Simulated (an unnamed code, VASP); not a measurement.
# SrTiO3: VASP beside the unnamed code

File INCAR:

```
PREC = Accurate
ENCUT = 520
EDIFF = 1E-8
ISMEAR = -1
SIGMA = 0.05
LREAL = F
LASPH = T
NELM = 80
ALGO = Normal
ISIF = 2
LWAVE = F
LCHARG = F
GGA = PS
LEFG = T
NBANDS = 28
```

File KPOINTS:

```
Automatic mesh
0
Gamma
  7 7 7
```

Contents of POSCAR:

```
SrTiO3
1.0
    3.9050000000      0.0585750000      0.0585750000
    0.0585750000      3.9050000000      0.0585750000
    0.0585750000      0.0585750000      3.9050000000
Sr Ti O
1 1 3
Direct
    0.0000000000      0.0000000000      0.0000000000
    0.5000000000      0.5000000000      0.5000000000
    0.0000000000      0.5000000000      0.5000000000
    0.5000000000      0.0000000000      0.5000000000
    0.5000000000      0.5000000000      0.0000000000
```

Input for the unnamed code:

```yaml
crystal:
  lattice:
    - [3.905, 0.058575, 0.058575]
    - [0.058575, 3.905, 0.058575]
    - [0.058575, 0.058575, 3.905]
  atoms:
    - { symbol: Sr, position: [0.0, 0.0, 0.0] }
    - { symbol: Ti, position: [0.5, 0.5, 0.5] }
    - { symbol: O, position: [0.0, 0.5, 0.5] }
    - { symbol: O, position: [0.5, 0.0, 0.5] }
    - { symbol: O, position: [0.5, 0.5, 0.0] }
kpoints:
  mp_grid: { grid: [7, 7, 7] }
scf:
  occupations: { method: fermi_dirac, width: 0.05 }
hamiltonian:
  xc: pbesol
  pseudopotentials: { kind: paw }
output:
  forces: true
  stress: true
  eigenvalues: true
  efg: { contact_densities: true }
```

Change from the starting cell: equal xy, yz and zx shear strains of +3 %, PAW files.

Alike in both runs: task electric field gradients; functional PBEsol; k mesh 7 × 7 × 7; occupations fermi-dirac, width 0.05 eV; no spin polarisation.

|  | VASP | unnamed code |
| --- | --- | --- |
| version | VASP 6.6.1 | unnamed code |
| potentials or method | VASP PAW PBE potentials, release 64 (Sr_sv, Ti_sv, O) | PAW with the unnamed code's default frozen-core files, scalar-relativistic |
| plane-wave cutoff (eV) | 520 | 420 |
| valence electrons in the cell | 40 | 40 |

The unnamed code gave:

* pressure (GPa): -1.7
* traceless stress, the component that is largest in VASP (GPa): -3.32
* size of Vzz on the site where it differs most (V/Å²): 13.0

Question: Which values does VASP return?

Answer: Pressure (GPa): -1.1; traceless stress, the component that is largest in VASP (GPa): -3.33; size of Vzz on the site where it differs most (V/Å²): 11.6.

VASP's potentials were made for PBE, not for PBEsol.

Time and hardware:

- unnamed code: 2.4 s of wall time on 2 threads of an Intel Xeon Platinum 8488C (Sapphire Rapids), started by `dft run input.yaml --threads 2 --pin off --max-ram 8192MiB --backend cpu --events-out ev --progress --plain --runs-dir out`.

Each run was timed once on a shared host, so it is rough. A run may also have computed things that aren't shown. The unnamed code was a development build. These times show the scale of the cost.
